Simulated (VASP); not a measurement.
BiO, 2 atoms in the cell. Symmetry: R3m, No. 160, trigonal system. The conventional cell has a = 4.000 Å, b = 4.000 Å, c = 9.367 Å, α = 90.00°, β = 90.00°, γ = 120.00°. Within 3.2 Å of Bi (site symmetry 3m) lie 4 O at 2.41 to 2.44 Å. O (site symmetry 3m) has 4 Bi at 2.41 to 2.44 Å within 3.2 Å. 

* Program: VASP 6.6.1
* Task: single point
* Functional: RPBE
* Dispersion: D3(BJ)
* Potentials or basis: VASP PAW PBE potentials, release 64 (Bi_d, O)
* Cutoff: 600 eV
* k mesh: 1 × 6 × 1, shifted
* Occupations: gaussian, width 0.1 eV
* Spin: collinear spin
* Starting moments: [-4.0, 0.0] μB
* Dipole correction: no
* Further INCAR settings: ALGO = Normal; EDIFF = 1e-06; NBANDS = 22; ISYM = 0

Potentials or basis: VASP PAW PBE potentials, release 64 (Bi_d, O).

Launch:

```bash
$ cat potpaw_PBE.64/Bi_d/POTCAR potpaw_PBE.64/O/POTCAR > POTCAR
$ mpirun -np 1 vasp_std > vasp.out
```

Hardware: 1 thread of Intel(R) Xeon(R) Platinum 8259CL CPU @ 2.50GHz (Skylake/Cascade Lake), on a shared host.

Problem. How long does it take, and how much memory?

Solution. Run time: 12 s on 1 thread of Intel(R) Xeon(R) Platinum 8259CL CPU @ 2.50GHz (Skylake/Cascade Lake), with other jobs on the host, peak memory 0.2 GiB. Counts: scf iterations 15, k points 3.
